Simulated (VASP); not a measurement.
A run of VASP 6.6.1 is set up as follows.

INCAR

```
PREC = Accurate
ENCUT = 520
EDIFF = 1E-6
ISMEAR = 0
SIGMA = 0.1
LREAL = F
LASPH = T
NELM = 60
ALGO = Normal
ISIF = 2
LWAVE = F
LCHARG = F
GGA = PE
NBANDS = 44
```

File KPOINTS:

```
regular mesh
0
Gamma
  3 3 2
```

File POSCAR:

```
BeSeO4
1.0
    4.8520163984      0.0425764381     -0.0567537937
   -2.3876585394      4.2261269434     -0.0695334466
   -0.0971378727     -0.1850599582      8.1262261844
Be Se O
2 2 8
Direct
    0.6289278277      0.2945341458      0.0776125515
    0.3720334483      0.7118443269      0.5788567787
    0.7043909509      0.3728008510      0.4531279426
    0.2915403856      0.6241230277      0.9503957081
    0.7421286949      0.2599429642      0.2641922563
    0.3194857746     -0.0285953972      0.0018596880
    0.5231833140      0.5664111917      0.0828499331
    0.9147246557      0.3526405567     -0.0455034293
    0.0357098571      0.6882125659      0.5229343333
    0.4223500098      0.4735766234      0.4499249910
    0.6386623075      1.0853691986      0.5786793419
    0.4068627737      0.5991399454      0.7628339049
```

Potentials or basis: VASP PAW PBE potentials, release 64 (Be, Se, O).

Run with:

```bash
$ cat potpaw_PBE.64/Be/POTCAR potpaw_PBE.64/Se/POTCAR potpaw_PBE.64/O/POTCAR > POTCAR
$ mpirun -np 1 vasp_std > vasp.out
```

Task: What does it give for the band gap on the k mesh?

Result: 3.94 eV, indirect (least direct gap 4.01 eV).

Task: Estimate the largest force.

Result: 0.257 eV/Å.

Task: Estimate the pressure.

Result: 1.0 GPa.

Forces on the atoms (eV/Å):
```
Be   0.007 -0.002 -0.003
Be  -0.001  0.002  0.005
Se   0.011 -0.015  0.001
Se   0.000 -0.009 -0.009
O    0.064 -0.059 -0.235
O   -0.100  0.228  0.064
O    0.191 -0.041  0.159
O   -0.181 -0.167  0.023
O    0.127  0.196  0.079
O   -0.248  0.068 -0.001
O    0.046 -0.192  0.152
O    0.085 -0.010 -0.236
```

Caveat: the k points lie up to 0.49 Å⁻¹ apart. A k mesh can miss the band edges.

Time and hardware: the PBE single point behind this (12 atoms in its input) took 49 s of wall time on one MPI rank of Intel Xeon 6975P-C (Granite Rapids). The host was shared with other jobs.
